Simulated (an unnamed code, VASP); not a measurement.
# Hf3N2: VASP beside the unnamed code

```xyz
5
Lattice="1.5843 0.9147 7.6426 -1.5843 0.9147 7.6426 0.0000 -1.8294 7.6426" Properties=species:S:1:pos:R:3 pbc="T T T"
Hf    0.0000    0.0000   17.8588
Hf    0.0000    0.0000    5.0691
Hf    0.0000    0.0000    0.0000
N     0.0000    0.0000   14.0075
N     0.0000    0.0000    8.9204
```

Alike in both runs: functional LDA; k mesh 12 × 12 × 12; occupations gaussian, width 0.1 eV; no spin polarisation.

The unnamed code relaxed the structure, and its values are those at the end. VASP's run is a single point on that final structure, the one shown.

```csv
,VASP,unnamed code
version,VASP 6.6.1,unnamed code
potentials or method,"VASP PAW LDA potentials, release 64 (Hf_pv, N), cutoff 520 eV","scalar-relativistic, plane waves, PAW"
valence electrons in the cell,40,88
```

```csv
,VASP,unnamed code,unnamed code less VASP
gap on the k mesh at the Fermi level (eV),none,none,-
pressure (GPa),-0.5,0.0,+0.53
rms of the force components (eV/Å),0.031,0.000,-0.0309
```

LDA's correlation is that of Perdew and Zunger in VASP and of Perdew and Wang (1992) in the unnamed code. A gap of «none» marks a metal or a gap that the smearing closes. VASP's potentials hold 40 valence electrons a cell and the unnamed code's 88, so a difference there can come from the potentials and not from the codes.

Neither program's run includes spin-orbit coupling.

Run times:

- unnamed code: 5.3 min of wall time on 1 thread of an Arm Neoverse V2, started by `dft run input.yaml --threads 1 --pin off --max-ram 2560MiB --backend cpu --events-out ev --progress --plain --runs-dir out`.

Each run was timed once on a shared host, so it is rough. The unnamed code's time covers its whole relaxation, of 8 steps. The unnamed code was a development build.
